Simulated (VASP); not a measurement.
Here is a VASP 6.6.1 calculation.

The input INCAR:

```
ALGO = Normal
EDIFF = 1E-7
EDIFFG = -0.04
ENCUT = 600
GGA = PE
GGA_COMPAT = F
IBRION = 2
ISIF = 3
ISMEAR = 0
LASPH = T
LCHARG = F
LREAL = F
LWAVE = F
NELM = 120
NELMIN = 4
NSW = 90
PREC = Accurate
SIGMA = 0.1
```

The input KPOINTS:

```
k-points
0
Gamma
  8 8 8
```

Contents of POSCAR:

```
BO
1.0
    0.0000000000      1.8962973100      1.8962973100
    1.8962973100      0.0000000000      1.8962973100
    1.8962973100      1.8962973100      0.0000000000
B O
1 1
Direct
    0.0000000000      0.0000000000      0.0000000000
    0.5000000000      0.5000000000      0.5000000000
```

Potentials or basis: VASP PAW PBE potentials, release 64 (B, O).

Launch:

```bash
$ cat potpaw_PBE.64/B/POTCAR potpaw_PBE.64/O/POTCAR > POTCAR
$ mpirun -np 1 vasp_std > vasp.out
```

(1) Predict the relaxed cell.

(2) What does it give for the space group after relaxing (to 0.1 Å)?

(3) Estimate the band gap on the k mesh.

(4) Predict the relaxed volume.

Answers

(1) a = 2.749 Å, b = 2.749 Å, c = 2.749 Å, α = 60.00°, β = 60.00°, γ = 60.00°.

(2) Fm-3m (No. 225).

(3) zero (an odd number of electrons rules out a gap without spin polarisation).

(4) 7.34 Å³/atom.

Caveat: an odd number of electrons without spin polarisation forces a metal; a magnetic or distorted state may lie lower.

Timing: the PBE cell relaxation behind this (2 atoms in its input) took 15 s (wall time) on one MPI rank of Intel Xeon (Emerald Rapids). The host was shared, so the time is rough.
